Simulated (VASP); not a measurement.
# Cu (Im-3m) in VASP: notebook

The runs below take Cu through single point, relaxation of cell and atoms, with PBE.

All numbers are computed with VASP 6.6.1; they aren't measurements. Logs are shortened: lines on timing, memory, paths and dates and some standing lists are left out, and cuts for length are marked.

**1. The cell of the first run**

Symmetry: Im-3m, No. 229, cubic system. Conventional cell: a = 2.885 Å, b = 2.885 Å, c = 2.885 Å, α = 90.00°, β = 90.00°, γ = 90.00°. Cu (site symmetry m-3m) has 14 Cu at 2.50 to 2.89 Å within 3.3 Å.

This isn't the form of Cu at room conditions, which is fcc.

**2. Single point, PBE**

INCAR reads:

```
ALGO = Normal
EDIFF = 1E-6
ENCUT = 520
GGA = PE
ISIF = 2
ISMEAR = 0
LASPH = T
LCHARG = F
LREAL = F
LWAVE = F
NBANDS = 12
NELM = 80
PREC = Accurate
SIGMA = 0.1
```

KPOINTS reads:

```
k-points
0
Gamma
  20 20 20
```

POSCAR reads:

```
Cu
1.0
   -1.4426179770      1.4426179770      1.4426179770
    1.4426179770     -1.4426179770      1.4426179770
    1.4426179770      1.4426179770     -1.4426179770
Cu
1
Direct
    0.0000000000      0.0000000000      0.0000000000
```

Potentials or basis: VASP PAW PBE potentials, release 64 (Cu).

Command:

```
> cat potpaw_PBE.64/Cu/POTCAR > POTCAR
> mpirun -np 1 vasp_std > vasp.out
```

OUTCAR:

```text
EDIFF = 1E-6
   ENCUT = 520
   GGA = PE
   ISIF = 2
   ISMEAR = 0
   LASPH = T
   LREAL = F
   NELM = 80
   PREC = Accurate

 ion  position               nearest neighbor table
   1  0.000  0.000  0.000-

  LATTYP: Found a body centered cubic cell.
 ALAT       =     2.8852359540

  Lattice vectors:

 A1 = (  -1.4426179770,   1.4426179770,   1.4426179770)
 A2 = (   1.4426179770,  -1.4426179770,   1.4426179770)
 A3 = (   1.4426179770,   1.4426179770,  -1.4426179770)

Analysis of symmetry for initial positions (statically):
=====================================================================
 Subroutine PRICEL returns:
 Original cell was already a primitive cell.

 Routine SETGRP: Setting up the symmetry group for a
 body centered cubic supercell.

 Subroutine GETGRP returns: Found 48 space group operations
 (whereof 48 operations were pure point group operations)
 out of a pool of 48 trial point group operations.

The static configuration has the point symmetry O_h .

Analysis of symmetry for dynamics (positions and initial velocities):
=====================================================================
 Subroutine PRICEL returns:
 Original cell was already a primitive cell.

 Routine SETGRP: Setting up the symmetry group for a
 body centered cubic supercell.

 Subroutine GETGRP returns: Found 48 space group operations
 (whereof 48 operations were pure point group operations)
 out of a pool of 48 trial point group operations.

The dynamic configuration has the point symmetry O_h .

 Subroutine INISYM returns: Found 48 space group operations
 (whereof 48 operations are pure point group operations),
 and found     1 'primitive' translations

----------------------------------------------------------------------------------------

                                     Primitive cell

  volume of cell :      12.0092

  direct lattice vectors                    reciprocal lattice vectors
    -1.442617977  1.442617977  1.442617977     0.000000000  0.346592104  0.346592104
     1.442617977 -1.442617977  1.442617977     0.346592104  0.000000000  0.346592104
     1.442617977  1.442617977 -1.442617977     0.346592104  0.346592104  0.000000000

  length of vectors
     2.498687632  2.498687632  2.498687632     0.490155254  0.490155254  0.490155254

  position of ions in fractional coordinates (direct lattice)
     0.000000000  0.000000000  0.000000000

  ion indices of the primitive-cell ions
   primitive index   ion index
                 1           1

----------------------------------------------------------------------------------------

 KPOINTS: k-points

Automatic generation of k-mesh.
 Grid dimensions read from file:
 generate k-points for:   20   20   20

 Generating k-lattice:

  Cartesian coordinates                     Fractional coordinates (reciprocal lattice)
     0.000000000  0.017329605  0.017329605     0.050000000  0.000000000  0.000000000
     0.017329605  0.000000000  0.017329605     0.000000000  0.050000000  0.000000000
     0.017329605  0.017329605  0.000000000     0.000000000  0.000000000  0.050000000

  Length of vectors
     0.024507763  0.024507763  0.024507763

  Shift w.r.t. Gamma in fractional coordinates (k-lattice)
     0.000000000  0.000000000  0.000000000

 Subroutine IBZKPT returns following result:
 ===========================================

 Found    256 irreducible k-points:

 Following reciprocal coordinates:
            Coordinates               Weight
  0.000000  0.000000  0.000000      1.000000
  0.050000  0.000000  0.000000     12.000000
  0.100000  0.000000  0.000000     12.000000
  0.150000  0.000000  0.000000     12.000000
  0.200000  0.000000  0.000000     12.000000
  0.250000  0.000000  0.000000     12.000000
[... 16 lines left out ...]
  0.200000  0.100000  0.000000     48.000000
  0.250000  0.100000 -0.000000     48.000000
 [... further k-points ...]
   k-points           NKPTS =    256   k-points in BZ     NKDIM =    256   number of bands    NBANDS=     12
   number of dos      NEDOS =    301   number of ions     NIONS =      1
   total plane-waves  NPLWV =   8000
   dimension x,y,z NGX =    20 NGY =   20 NGZ =   20
   dimension x,y,z NGXF=    40 NGYF=   40 NGZF=   40
   ions per type =               1
   NGX,Y,Z   is equivalent  to a cutoff of  13.31, 13.31, 13.31 a.u.
   NGXF,Y,Z  is equivalent  to a cutoff of  26.61, 26.61, 26.61 a.u.
 SYSTEM =  unknown system
   PREC   = accura    normal or accurate (medium, high low for compatibility)
   ISTART =      0    job   : 0-new  1-cont  2-samecut
   ICHARG =      2    charge: 1-file 2-atom 10-const
   ISPIN  =      1    spin polarized calculation?
   LNONCOLLINEAR =      F non collinear calculations
   LSORBIT =      F    spin-orbit coupling
   LASPH  =      T    aspherical Exc in radial PAW
   ENCUT  =  520.0 eV  38.22 Ry    6.18 a.u.   4.65  4.65  4.65*2*pi/ulx,y,z
   NELM   =     80;   NELMIN=  2; NELMDL= -5     # of ELM steps
   EDIFF  = 0.1E-05   stopping-criterion for ELM
   LREAL  =      F    real-space projection
   EDIFFG = 0.1E-04   stopping-criterion for IOM
   NSW    =      0    number of steps for IOM
   IBRION =     -1    ionic relax: 0-MD 1-quasi-New 2-CG
   NFREE  =      0    steps in history (QN), initial steepest desc. (CG)
   ISIF   =      2    stress and relaxation
   ISYM   =      2    0-nonsym 1-usesym 2-fastsym
   POTIM  = 0.5000    time-step for ionic-motion
   TEBEG  =    0.0;   TEEND  =   0.0 temperature during run
   PSTRESS=    0.0 pullay stress
   NELECT =      11.0000    total number of electrons
   NUPDOWN=      -1.0000    fix difference up-down
   EMIN   =  10.00;   EMAX   =-10.00  energy-range for DOS
   EFERMI =   0.00;   METHOD = LEGACY
   ISMEAR =     0;   SIGMA  =   0.10  broadening in eV -4-tet -1-fermi 0-gaus
   EFERMI_NEDOS =   21; number of points for ismear=-14 and -15
   IALGO  =     38    algorithm
   IMIX   =      4    mixing-type and parameters
     AMIX     =   0.40;   BMIX     =  1.00
     AMIX_MAG =   1.60;   BMIX_MAG =  1.00
  volume/ion in A,a.u.               =      12.01        81.04
  Fermi-wavevector in a.u.,A,eV,Ry     =   1.589892  3.004461 34.392232  2.527758
  Thomas-Fermi vector in A             =   2.688672
   LORBIT       =      0    0 simple, 1 ext, 2 COOP (PROOUT), +10 PAW based schemes
   GGA     = PE    functional components
   LHFCALC =     F    Hartree Fock is set to
   AEXX    =    0.0000 exact exchange contribution
   IVDW    =     0    specifies the selected vdW correction
   LEPSILON=     F    determine dielectric tensor
   LRPA    =     F    only Hartree local field effects (RPA)
 non-spin polarized calculation
 Gauss-broadening in eV      SIGMA  =   0.10
  energy-cutoff  :      520.00
  volume of cell :       12.01
 maximum number of plane-waves:       336
   NGX =  9   NGY =  9   NGZ =  9

 number of electron      11.0000003 magnetization

 Free energy of the ion-electron system (eV)
  ---------------------------------------------------
  ext. energy  EPLUGINS =         0.00000000
  ---------------------------------------------------
  free energy    TOTEN  =        -3.68990079 eV

  energy without entropy =       -3.68687033  energy(sigma->0) =       -3.68838556

 E-fermi :   7.3812     XC(G=0): -12.6310

 val. band max:        7.3786949554   @ k =   0.2500   0.1500   0.1000
 cond. band min:       7.3907491240   @ k =   0.2000   0.2000   0.1000
 fundamental gap:      0.0120541686
 Fermi energy:         7.3812443687

 k-point     1 :       0.0000    0.0000    0.0000
  band No.  band energies     occupation
      1      -1.8386      2.00000
      2       4.3260      2.00000
      3       4.3260      2.00000
      4       4.3260      2.00000
      5       5.3125      2.00000
      6       5.3125      2.00000
      7      32.2807      0.00000
      8      32.2807      0.00000
      9      32.2807      0.00000
     10      35.4365      0.00000
     11      35.4365      0.00000
     12      35.4365      0.00000

 k-point     2 :       0.0500    0.0000    0.0000
  band No.  band energies     occupation
      1      -1.7432      2.00000
      2       4.3084      2.00000
      3       4.3255      2.00000
      4       4.3621      2.00000
      5       5.2950      2.00000
      6       5.3138      2.00000
      7      31.1439      0.00000
      8      32.0092      0.00000
      9      32.0188      0.00000
     10      34.1918      0.00000
     11      34.2934      0.00000
     12      34.5112      0.00000

 k-point     3 :       0.1000    0.0000    0.0000
  band No.  band energies     occupation
      1      -1.4597      2.00000
      2       4.2576      2.00000
      3       4.3206      2.00000
      4       4.4681      2.00000
      5       5.2503      2.00000
      6       5.3180      2.00000
      7      28.7283      0.00000
      8      31.0722      0.00000
      9      31.4335      0.00000
     10      32.5200      0.00000
     11      33.4222      0.00000
     12      34.2409      0.00000

 k-point     4 :       0.1500    0.0000    0.0000
  band No.  band energies     occupation
      1      -0.9965      2.00000
      2       4.1791      2.00000
      3       4.3046      2.00000
      4       4.6370      2.00000
      5       5.1988      2.00000
      6       5.3254      2.00000
      7      26.0477      0.00000
      8      29.8123      0.00000
      9      30.7827      0.00000
     10      30.9199      0.00000
     11      32.7767      0.00000
     12      34.6300      0.00000

 k-point     5 :       0.2000    0.0000    0.0000
  band No.  band energies     occupation
      1      -0.3719      2.00000
      2       4.0811      2.00000
      3       4.2773      2.00000
      4       4.8569      2.00000
      5       5.1649      2.00000
      6       5.3366      2.00000
      7      23.3716      0.00000
      8      28.5693      0.00000
      9      29.4408      0.00000
     10      30.1808      0.00000
     11      32.2789      0.00000
     12      35.3724      0.00000

 k-point     6 :       0.2500    0.0000    0.0000
  band No.  band energies     occupation
      1       0.3766      2.00000
      2       3.9738      2.00000
      3       4.2671      2.00000
      4       5.1108      2.00000
      5       5.1620      2.00000
      6       5.3514      2.00000
      7      20.7809      0.00000
      8      27.4523      0.00000
      9      28.1109      0.00000
     10      29.6665      0.00000
     11      31.9125      0.00000
     12      36.3697      0.00000

 k-point     7 :       0.3000    0.0000    0.0000
  band No.  band energies     occupation
      1       1.1678      2.00000
      2       3.8678      2.00000
      3       4.3563      2.00000
      4       5.1872      2.00000
      5       5.3687      2.00000
      6       5.3768      2.00000
      7      18.3191      0.00000
      8      26.5025      0.00000
      9      26.9584      0.00000
     10      29.2499      0.00000
     11      31.6610      0.00000
     12      37.5840      0.00000

 k-point     8 :       0.3500    0.0000    0.0000
  band No.  band energies     occupation
      1       1.8431      2.00000
      2       3.7733      2.00000
      3       4.6939      2.00000
      4       5.2335      2.00000
      5       5.3865      2.00000
      6       5.6282      2.00000
      7      16.0283      0.00000
      8      25.7429      0.00000
      9      26.0137      0.00000
     10      28.9312      0.00000
     11      31.5025      0.00000
     12      38.9920      0.00000
[... 166 lines left out ...]
 k-point    20 :       0.4500    0.0500    0.0000
  band No.  band energies     occupation
      1       2.4786      2.00000
      2       3.6459      2.00000
      3       5.2592      2.00000
      4       5.3323      2.00000
      5       5.8241      2.00000
      6       7.0397      2.00000
      7      11.8534      0.00000
      8      23.7338      0.00000
      9      24.7143      0.00000
     10      29.1913      0.00000
     11      31.9978      0.00000
     12      40.2881      0.00000

 k-point    21 :       0.1000    0.1000    0.0000
  band No.  band energies     occupation
      1      -0.7237      2.00000
      2       4.1760      2.00000
      3       4.2273      2.00000
      4       4.7623      2.00000
      5       5.1583      2.00000
      6       5.3465      2.00000
      7      25.9339      0.00000
      8      26.6644      0.00000
      9      29.6773      0.00000
     10      31.9666      0.00000
     11      33.8459      0.00000
     12      35.1031      0.00000

 k-point    22 :       0.1500    0.1000    0.0000
  band No.  band energies     occupation
      1      -0.1091      2.00000
      2       4.0900      2.00000
      3       4.1736      2.00000
      4       4.9991      2.00000
      5       5.1211      2.00000
      6       5.3713      2.00000
      7      23.5554      0.00000
      8      25.2631      0.00000
      9      28.4464      0.00000
     10      31.6625      0.00000
     11      34.0704      0.00000
     12      35.2999      0.00000

 k-point    23 :       0.2000    0.1000    0.0000
  band No.  band energies     occupation
      1       0.6257      2.00000
      2       3.9847      2.00000
      3       4.1390      2.00000
      4       5.1143      2.00000
      5       5.2738      2.00000
      6       5.4079      2.00000
      7      20.9961      0.00000
      8      24.2484      0.00000
      9      27.3397      0.00000
     10      31.2228      0.00000
     11      34.3551      0.00000
     12      35.3917      0.00000

 k-point    24 :       0.2500    0.1000   -0.0000
  band No.  band energies     occupation
      1       1.3994      2.00000
      2       3.8795      2.00000
      3       4.1737      2.00000
      4       5.1416      2.00000
      5       5.4036      2.00000
      6       5.6337      2.00000
      7      18.5384      0.00000
      8      23.3984      0.00000
      9      26.3826      0.00000
     10      30.8167      0.00000
     11      34.2533      0.00000
     12      36.0463      0.00000

 [... further k-points ...]
[... 5 lines left out ...]
  --------------------------------------------------------------------------------------
  -------------------------------------------------------------------------------------
  Total        0.0377747      0.0377747      0.0377747     -0.0000000      0.0000000     -0.0000000
  in kB        5.0396159      5.0396159      5.0396159     -0.0000000      0.0000000     -0.0000000
  external PRESSURE =       5.0396159 kB  Pullay stress =       0.0000000 kB

 VOLUME and BASIS-vectors are now :
 -----------------------------------------------------------------------------
  energy-cutoff  :      520.00
  volume of cell :       12.01
      direct lattice vectors                 reciprocal lattice vectors
    -1.442617977  1.442617977  1.442617977     0.000000000  0.346592104  0.346592104
     1.442617977 -1.442617977  1.442617977     0.346592104  0.000000000  0.346592104
     1.442617977  1.442617977 -1.442617977     0.346592104  0.346592104  0.000000000

 POSITION                                       TOTAL-FORCE (eV/Angst)
 -----------------------------------------------------------------------------------
      0.00000      0.00000      0.00000         0.000000     -0.000000      0.000000
 -----------------------------------------------------------------------------------
    total drift:                                0.000000     -0.000000      0.000000

  FREE ENERGIE OF THE ION-ELECTRON SYSTEM (eV)
  ---------------------------------------------------
  free  energy   TOTEN  =        -3.6899007906 eV

  energy  without entropy=       -3.6868703266  energy(sigma->0) =       -3.68838556
```

Run time: 14 s. Hardware: 1 thread of Intel Xeon 6975P-C (Granite Rapids), shared host; peak memory 0.15 GiB.

Results:

```
Free energy            : -3.6899 eV
Pressure               : 0.5 GPa
Band gap on the k mesh : zero (an odd number of electrons rules out a gap without spin polarisation)
```

**3. Relaxation of cell and atoms, PBE**

INCAR reads:

```
SYSTEM = Cu
ALGO = Normal ; EDIFF = 1E-6
EDIFFG = -0.01 ; ENCUT = 600
GGA = PE ; IBRION = 2
ISIF = 3 ; ISMEAR = 0
LASPH = .TRUE. ; LCHARG = .FALSE.
LREAL = .FALSE. ; LWAVE = .FALSE.
NELM = 80 ; NSW = 80
PREC = Accurate ; SIGMA = 0.1
```

KPOINTS reads:

```
k-points
0
G
  20 20 20
  0 0 0
```

POSCAR is that of step 2.

Potentials or basis: VASP PAW PBE potentials, release 64 (Cu).

Command:

```
> cat potpaw_PBE.64/Cu/POTCAR > POTCAR
> mpirun -np 1 vasp_std > vasp.out
```

Wall time 21 s (1 thread of Intel Xeon 6975P-C (Granite Rapids), shared host); peak memory 0.16 GiB.

Results (log left out):

| Quantity | Value |
| --- | --- |
| Free energy | -3.6901 eV |
| Relaxed volume | 12.06 Å³/atom |
| Relaxed cell | a = 2.502 Å, b = 2.502 Å, c = 2.502 Å, α = 109.47°, β = 109.47°, γ = 109.47° |
| Space group after relaxing (to 0.1 Å) | Im-3m (No. 229) |
| Energy gained by relaxing | 0.1 meV/atom |
| Ionic steps | 3 |
| Pressure after relaxing | 0.0 GPa |
| Band gap on the k mesh | zero (an odd number of electrons rules out a gap without spin polarisation) |

Final structure:
```
Cu
1.0
    -1.44450    1.44450    1.44450
     1.44450   -1.44450    1.44450
     1.44450    1.44450   -1.44450
Cu
1
Direct
  0.00000 0.00000 0.00000
```

Levels at points of the mesh, in eV from the Fermi level:
| k point | band 3 | band 4 | band 5 | band 6 | band 7 | band 8 | band 9 |
| --- | --- | --- | --- | --- | --- | --- | --- |
| (0.00, 0.00, 0.00) | -3.04 | -3.04 | -2.06 | -2.06 | 24.86 | 24.86 | 24.86 |
| (0.50, 0.00, 0.00) | -2.10 | -1.96 | -1.36 | -0.53 | 4.23 | 17.29 | 17.33 |
| (0.50, 0.50, 0.50) | -1.52 | -1.52 | -1.52 | 8.11 | 8.11 | 8.11 | 13.44 |
